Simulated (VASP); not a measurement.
TeW:

```xyz
4
Lattice="4.1500 0.0000 0.0000 -2.0750 3.5940 0.0000 0.0000 0.0000 6.0000" Properties=species:S:1:pos:R:3 pbc="T T T"
Te    2.0750    1.1980    4.5000
Te    0.0000    2.3960    1.5000
W     0.0000    0.0000    3.0000
W     0.0000    0.0000    0.0000
```

| Quantity | Value |
| --- | --- |
| Program | VASP 6.6.1 |
| Task | relaxation of cell and atoms |
| Functional | PBE |
| Potentials or basis | VASP PAW PBE potentials, release 64 (Te, W_sv) |
| Cutoff | 500 eV |
| k mesh | 5 × 5 × 3 |
| Occupations | gaussian, width 0.2 eV |
| Spin | no spin polarisation |

At the start: pressure -5.1 GPa; volume 22.37 Å³/atom.

Problem. Where does the relaxation end?

Solution. Over 7 steps the energy falls by 269.7 meV/atom and the volume is 21.89 Å³/atom (-2.1 %); space group P6_3/mmc (No. 194, to 0.1 Å) before and after.

Step by step:
```tsv
step	energy change (eV)	largest force (eV/Å)	pressure (GPa)	volume (Å³)
1	0.0000	0.0000	-5.12	89.49
2	-0.6033	0.0000	12.75	80.14
3	-0.6088	0.0000	11.06	80.77
4	-0.8967	0.0000	10.18	81.80
5	-0.9133	0.0000	10.35	82.14
6	-1.0776	0.0000	0.85	87.03
7	-1.0790	0.0000	-0.03	87.57
```

Final structure:
```
CELL_PARAMETERS angstrom
4.42936 0.00000 0.00000
-2.21468 3.83594 0.00000
0.00000 0.00000 5.15388
ATOMIC_POSITIONS crystal
Te 0.66667 0.33333 0.75000
Te 0.33333 0.66667 0.25000
W 0.00000 0.00000 0.50000
W 0.00000 0.00000 0.00000
```

Timing: the PBE cell relaxation behind this (4 atoms in its input) needed 2.4 min on one MPI rank of Intel Xeon 8481C. The command was `mpirun -np 1 vasp_std > vasp.out`. The host was shared, so the time is rough.
